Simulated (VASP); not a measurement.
Set up this calculation in VASP 6.6.1, as the native input.

| Property | Result |
| --- | --- |
| Task | single point |
| Functional | PBE |
| Potentials or basis | VASP PAW PBE potentials, release 64 (Br) |
| Cutoff | 520 eV |
| k mesh | 13 × 13 × 10 |
| Occupations | methfessel-paxton, width 0.02 eV |
| Spin | no spin polarisation |
| Dipole correction | no |
| Further INCAR settings | ALGO = Normal; EDIFF = 1e-07; NBANDS = 14 |

The structure of Br lies in POSCAR:

```
Br
1.0
    3.9185480472      0.0000000000      0.0000000000
   -1.9592740236      3.3935621549      0.0000000000
    0.0000000000      0.0000000000      4.2460924296
Br
2
Direct
    0.3333333333      0.6666666667      0.2500000000
    0.6666666667      0.3333333333      0.7500000000
```

One way to write it, as run:

INCAR

```
SYSTEM = Br
  PREC = Accurate
  ENCUT = 520
  EDIFF = 1E-7
  ISMEAR = 1
  SIGMA = 0.02
  LREAL = .False.
  LASPH = .True.
  NELM = 80
  ALGO = Normal
  ISIF = 2
  LWAVE = .False.
  LCHARG = .True.
  GGA = PE
  LELF = .True.
  LVHAR = .True.
  NBANDS = 14
```

KPOINTS

```
Automatic mesh
0
Gamma
  13 13 10
  0 0 0
```

Potentials or basis: VASP PAW PBE potentials, release 64 (Br).

The run is started by

```sh
$ cat potpaw_PBE.64/Br/POTCAR > POTCAR
$ mpirun -np 1 vasp_std > vasp.out
```

It gave:

```json
{"Pressure": "0.6 GPa", "Band gap on the k mesh": "zero (bands 7 and 8 overlap by 2.00 eV)"}
```

Wall time 27 s on 1 thread of AMD EPYC 9R45 96-Core Processor (Zen 5), with other jobs on the host, peak memory 0.19 GiB.
